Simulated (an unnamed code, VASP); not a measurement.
**Sn3O in VASP and in the unnamed code**

```
Sn O
1.0
     6.05374    0.00000    0.00000
    -3.02687    5.24269    0.00000
     0.00000    0.00000    5.78485
Sn O
6 2
Direct
  0.33392 0.00000 0.00000
  0.33392 0.33392 0.50000
  0.00000 0.33392 0.00000
  0.66608 0.00000 0.50000
  0.66608 0.66608 0.00000
  0.00000 0.66608 0.50000
  0.33333 0.66667 0.25000
  0.66667 0.33333 0.75000
```

Alike in both runs: functional PBE; k mesh 6 × 6 × 6; occupations gaussian, width 0.1 eV; no spin polarisation.

The unnamed code relaxed the structure, and its values are those at the end. VASP's run is a single point on that final structure, the one shown.

```csv
,VASP,unnamed code
version,VASP 6.6.1,unnamed code
potentials or method,"VASP PAW PBE potentials, release 64 (Sn_d, O)","scalar-relativistic, plane waves, PAW"
plane-wave cutoff (eV),520,420
valence electrons in the cell,96,96
```

```csv
,VASP,unnamed code,unnamed code less VASP
gap on the k mesh at the Fermi level (eV),none,none,-
pressure (GPa),0.0,0.0,+0.03
```

A gap of «none» marks a metal or a gap that the smearing closes.

Run times:

- unnamed code: 146 s of wall time on 2 threads of an Intel Xeon Platinum 8375C (Ice Lake), started by `dft run input.yaml --threads 2 --pin off --max-ram 7168MiB --backend cpu --events-out ev --progress --plain --runs-dir out`.

Each time is that of a single run on a host shared with other jobs, which can slow it. The unnamed code's time covers its whole relaxation, of 11 steps. The unnamed code was a development build. These times show the scale of the cost.
